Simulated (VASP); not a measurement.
Here is a VASP 6.6.1 calculation.

File INCAR:

```
ALGO = Normal
EDIFF = 1E-6
ENCUT = 500
GGA = PE
GGA_COMPAT = F
ISIF = 2
ISMEAR = -1
LASPH = T
LCHARG = F
LDAU = T
LDAUJ = 0 0
LDAUL = -1 2
LDAUPRINT = 1
LDAUTYPE = 2
LDAUU = 0 6
LMAXMIX = 4
LREAL = F
LWAVE = F
NBANDS = 20
NELM = 200
PREC = Accurate
SIGMA = 0.0166
```

File KPOINTS:

```
k-points
0
Gamma
  5 5 5
```

POSCAR

```
TaBi
1.0
    0.0000000000      2.9443640000      2.9443640000
    2.9443640000      0.0000000000      2.9443640000
    2.9443640000      2.9443640000      0.0000000000
Bi Ta
1 1
Direct
    0.0000000000      0.0000000000      0.0000000000
    0.5000000000      0.5000000000      0.5000000000
```

Potentials or basis: VASP PAW PBE potentials, release 64 (Bi_d, Ta_pv).

Command:

```bash
$ cat potpaw_PBE.64/Bi_d/POTCAR potpaw_PBE.64/Ta_pv/POTCAR > POTCAR
$ mpirun -np 1 vasp_std > vasp.out
```

(1) Predict the band gap on the k mesh.

(2) Predict the pressure.

Answers

(1) zero (bands 13 and 14 overlap by 0.55 eV).

(2) 1.9 GPa.

Caveat: the k points lie up to 0.37 Å⁻¹ apart, too coarse for converged energies and pressures of a metal; spin-orbit coupling is left out, which moves the levels of the heavy elements; U without spin polarisation on a metal has little footing; the U is typed as a test and isn't derived for this compound.

Timing: the PBE+U single point behind this (2 atoms in its input) took 24 s (wall time) on one MPI rank of AMD EPYC 7R43 (Zen 3). The host was shared with other jobs, which can slow a run.
